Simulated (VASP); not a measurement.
The system is Ga2O3.

```
Ga O
1.0
     2.49226    1.43891    4.48064
    -2.49226    1.43891    4.48064
     0.00000   -2.87782    4.48064
Ga O
4 6
Direct
  0.85543 0.85543 0.85543
  0.64457 0.64457 0.64457
  0.14457 0.14457 0.14457
  0.35543 0.35543 0.35543
  0.75000 0.44637 0.05363
  0.44637 0.05363 0.75000
  0.05363 0.75000 0.44637
  0.25000 0.55363 0.94637
  0.94637 0.25000 0.55363
  0.55363 0.94637 0.25000
```

Base run:

| Item | Value |
| --- | --- |
| Program | VASP 6.6.1 |
| Functional | PBE |
| Potentials or basis | VASP PAW PBE potentials, release 64 (Ga_d, O) |
| Cutoff | 520 eV |
| k mesh | 6 × 6 × 6 |
| Occupations | fermi-dirac, width 0.02 eV |
| Spin | no spin polarisation |

Its results: band gap on the k mesh 2.85 eV (least direct gap 3.10 eV); pressure 10.5 GPa; largest force 0.069 eV/Å.

The run is repeated on the same cell with these changes: functional from PBE to r2SCAN. What comes out?

Band gap on the k mesh 3.54 eV (least direct gap 3.80 eV); pressure 1.9 GPa; largest force 0.041 eV/Å.

Caveats: the cell stands under pressure (at least some runs); the PAW data sets were made with another functional, which shifts forces and pressure a little (at least some runs).

A k mesh can miss the band edges.

Wall time of the runs with 10 atoms in the input: PBE single point, 2.6 min; r2SCAN single point, 7.6 min. They ran on one MPI rank of Intel Xeon 6975P-C (Granite Rapids). Launch command: `mpirun -np 1 vasp_std > vasp.out`. Each time covers all that its run computed. The hosts were shared, so the times are rough.
